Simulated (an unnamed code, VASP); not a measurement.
**AlAs: VASP beside the unnamed code**

INCAR

```
PREC = Accurate
ENCUT = 520
EDIFF = 1E-6
ISMEAR = 0
SIGMA = 0.01
LREAL = False
LASPH = True
NELM = 150
ALGO = Normal
ISIF = 2
LWAVE = False
LCHARG = True
MAGMOM = 0 0 0 0 0 0
LORBIT = 11
LSORBIT = True
GGA_COMPAT = False
LORBMOM = True
GGA = PE
LVHAR = True
NBANDS = 20
```

The input KPOINTS:

```
Automatic mesh
0
Gamma
  8 8 8
```

Contents of POSCAR:

```
AlAs
1.0
    0.0000000000      2.8389246378      2.8389246378
    2.8389246378      0.0000000000      2.8389246378
    2.8389246378      2.8389246378      0.0000000000
Al As
1 1
Direct
    0.0000000000      0.0000000000      0.0000000000
    0.2500000000      0.2500000000      0.2500000000
```

Input for the unnamed code:

```yaml
crystal:
  lattice:
    - [0.0, 2.8389246378, 2.8389246378]
    - [2.8389246378, 0.0, 2.8389246378]
    - [2.8389246378, 2.8389246378, 0.0]
  atoms:
    - { symbol: Al, position: [0.0, 0.0, 0.0] }
    - { symbol: As, position: [0.25, 0.25, 0.25] }
kpoints:
  mp_grid: { grid: [8, 8, 8] }
  band_path:
    path:
      - [0.0, 0.0, 0.0]
      - [-0.5, -0.5, 0.0]
      - [-0.375, -0.375, 0.25]
      - [-0.375, 0.0, 0.375]
      - [0.0, 0.0, 0.5]
      - [-0.5, -0.25, 0.25]
    npoints: 1
hamiltonian:
  xc: pbe
scf:
  occupations: { method: fixed }
  n_extra_bands: 8
magnetization:
  noncollinear: true
  spin_orbit: true
output:
  forces: true
  stress: true
  eigenvalues: true
```

Alike in both runs: task single point; functional PBE; k mesh 8 × 8 × 8; non-collinear spin, spin-orbit coupling.

|  | VASP | unnamed code |
| --- | --- | --- |
| version | VASP 6.6.1 | unnamed code |
| potentials or method | VASP PAW PBE potentials, release 64 (Al, As) | plane waves, PAW |
| plane-wave cutoff (eV) | 520 | 420 |
| occupations | gaussian, width 0.01 eV | fixed |
| valence electrons in the cell | 8 | 18 |

|  | VASP | unnamed code | unnamed code less VASP |
| --- | --- | --- | --- |
| pressure (GPa) | 2.1 | 1.9 | -0.20 |
| net moment per atom (μB) | 0.00 | 0.00 | 0.000 |

VASP's potentials hold 8 valence electrons a cell and the unnamed code's 18, so a difference there can come from the potentials and not from the codes.
